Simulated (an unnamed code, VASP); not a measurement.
One calculation of CdS, two programs

File POSCAR:

```
CdS
1.0
    0.0000000000      2.9920146331      2.7526534624
    2.9920146331      0.0000000000      2.7526534624
    2.9920146331      2.9920146331      0.0000000000
Cd S
1 1
Direct
    0.0000000000      0.0000000000      0.0000000000
    0.7500000000      0.7500000000      0.7500000000
```

File INCAR.step1:

```
PREC = Accurate
ENCUT = 520
ISMEAR = 0
SIGMA = 0.05
LREAL = F
LASPH = T
NELM = 80
NBANDS = 16
GGA = PE
ALGO = Normal
EDIFF = 1E-4
LWAVE = T
LCHARG = F
```

The input INCAR.step2:

```
PREC = Accurate
ENCUT = 520
EDIFF = 1E-6
ISMEAR = 0
SIGMA = 0.05
LREAL = F
LASPH = T
NELM = 80
ALGO = Normal
ISIF = 2
LWAVE = F
LCHARG = F
METAGGA = R2SCAN
LMIXTAU = T
NBANDS = 16
ISTART = 1
```

The input KPOINTS:

```
regular mesh
0
Gamma
  10 10 10
```

Input for the unnamed code:

```yaml
crystal:
  lattice:
    - [0.0, 2.9920146331, 2.7526534624]
    - [2.9920146331, 0.0, 2.7526534624]
    - [2.9920146331, 2.9920146331, 0.0]
  atoms:
    - { symbol: Cd, position: [0.0, 0.0, 0.0] }
    - { symbol: S, position: [0.75, 0.75, 0.75] }
basis:
  ecutwfc: 500
kpoints:
  mp_grid: { grid: [10, 10, 10] }
hamiltonian:
  xc: r2scan
scf:
  occupations: { method: gaussian, width: 0.05 }
output:
  forces: true
  stress: true
  eigenvalues: true
```

Alike in both runs: task single point; functional r2SCAN; k mesh 10 × 10 × 10; occupations gaussian, width 0.05 eV; no spin polarisation.

```csv
,VASP,unnamed code
version,VASP 6.6.1,unnamed code
potentials or method,"VASP PAW PBE potentials, release 64 (Cd, S)","scalar-relativistic, plane waves, PAW"
plane-wave cutoff (eV),520,500
valence electrons in the cell,18,26
```

```tsv
	VASP	unnamed code	unnamed code less VASP
gap on the k mesh at the Fermi level (eV)	1.46	1.46	+0.001
least direct gap on the mesh (eV)	1.46	1.46	+0.001
pressure (GPa)	2.0	1.7	-0.35
traceless stress, the component that is largest in VASP (GPa)	0.69	0.71	+0.019
```

VASP's potentials were made for PBE, not for r2SCAN. VASP's potentials hold 18 valence electrons a cell and the unnamed code's 26, so a difference there can come from the potentials and not from the codes.

How long it took:

- unnamed code: 23 s of wall time on 1 thread of an Arm Neoverse V1, started by `dft run input.yaml --threads 1 --pin off --max-ram 2560MiB --backend cpu --events-out ev --progress --plain --runs-dir out`.

Each time is that of a single run on a host shared with other jobs, which can slow it. A run may also have computed things that aren't shown. The unnamed code was a development build.
